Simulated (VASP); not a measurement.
Crystal: HoNbSe3.

```
Ho Nb Se
1.0
     4.09728    0.00000    0.00000
     0.00000    4.09728    0.00000
     0.00000    0.00000    8.51177
Ho Nb Se
1 1 3
Direct
  0.00000 0.00000 0.00000
  0.50000 0.50000 0.00000
  0.50000 0.50000 0.77568
  0.50000 0.50000 0.22432
  0.50000 0.50000 0.50000
```

The cell was generated, and may not be a known phase.

| Quantity | Value |
| --- | --- |
| Program | VASP 6.6.1 |
| Task | relaxation of cell and atoms |
| Functional | PBE |
| Potentials or basis | VASP PAW PBE potentials, release 64 (Ho_3, Nb_sv, Se), 4f in core |
| Cutoff | 500 eV |
| k mesh | 4 × 4 × 2 |
| Occupations | gaussian, width 0.1 eV |
| Spin | no spin polarisation |

At the start: pressure 31.8 GPa; volume 28.58 Å³/atom.

Task: Where does the relaxation end?

Result: Over 19 steps the energy falls by 1471.8 meV/atom and the volume is 33.87 Å³/atom (+18.5 %); space group P4/mmm (No. 123, to 0.1 Å) before and after.

The path:
| step | energy change (eV) | largest force (eV/Å) | pressure (GPa) | volume (Å³) |
| --- | --- | --- | --- | --- |
| 1 | 0.0000 | 17.1246 | 31.82 | 142.89 |
| 2 | 0.5674 | 1.5269 | -5.65 | 267.02 |
| 3 | -0.1191 | 1.3179 | -5.24 | 251.36 |
| 4 | -0.6539 | 1.0593 | -5.10 | 239.32 |
| 5 | -3.9547 | 2.1889 | -4.12 | 190.06 |
| 6 | -6.0135 | 5.0365 | 1.06 | 166.22 |
| 7 | -6.0334 | 4.9852 | 8.93 | 154.49 |
| 8 | -6.1699 | 5.3109 | 3.67 | 161.38 |
| 9 | -6.1867 | 5.3252 | 4.49 | 160.10 |
| 10 | -6.3948 | 1.4033 | -5.41 | 182.58 |
| 11 | -6.9281 | 2.2562 | -2.33 | 170.95 |
| 12 | -6.9324 | 2.3764 | -1.99 | 170.16 |
| 13 | -7.3338 | 0.1455 | 1.38 | 166.74 |
| 14 | -7.3446 | 0.3071 | 0.76 | 167.19 |
| 15 | -7.3445 | 0.2483 | 0.84 | 167.13 |
| 16 | -7.3577 | 0.1370 | -0.06 | 169.75 |
| 17 | -7.3587 | 0.0612 | 0.12 | 169.18 |
| 18 | -7.3589 | 0.0372 | -0.04 | 169.47 |
| 19 | -7.3589 | 0.0005 | 0.02 | 169.36 |

Final structure:
```cif
data_structure
_symmetry_space_group_name_H-M 'P 1'
_symmetry_Int_Tables_number 1
_cell_length_a 4.1678
_cell_length_b 4.1678
_cell_length_c 9.7496
_cell_angle_alpha 90.000
_cell_angle_beta 90.000
_cell_angle_gamma 90.000
_cell_volume 169.36
loop_
_atom_site_label
_atom_site_type_symbol
_atom_site_fract_x
_atom_site_fract_y
_atom_site_fract_z
_atom_site_occupancy
Ho1 Ho 0.00000 0.00000 0.00000 1
Nb1 Nb 0.50000 0.50000 0.00000 1
Se1 Se 0.50000 0.50000 0.75537 1
Se2 Se 0.50000 0.50000 0.24463 1
Se3 Se 0.50000 0.50000 0.50000 1
```

Caveat: the k points lie up to 0.38 Å⁻¹ apart in the final cell, too coarse for converged energies and pressures of a metal; the volume moved by over 15 % at a fixed basis, so the end points are rough; the run has no spin polarisation.

Timing: the PBE cell relaxation behind this (5 atoms in its input) took 18 min of wall time on one MPI rank of Intel Xeon Platinum 8488C (Sapphire Rapids). Command: `mpirun -np 1 vasp_std > vasp.out`. The host was shared with other jobs, which can slow a run.
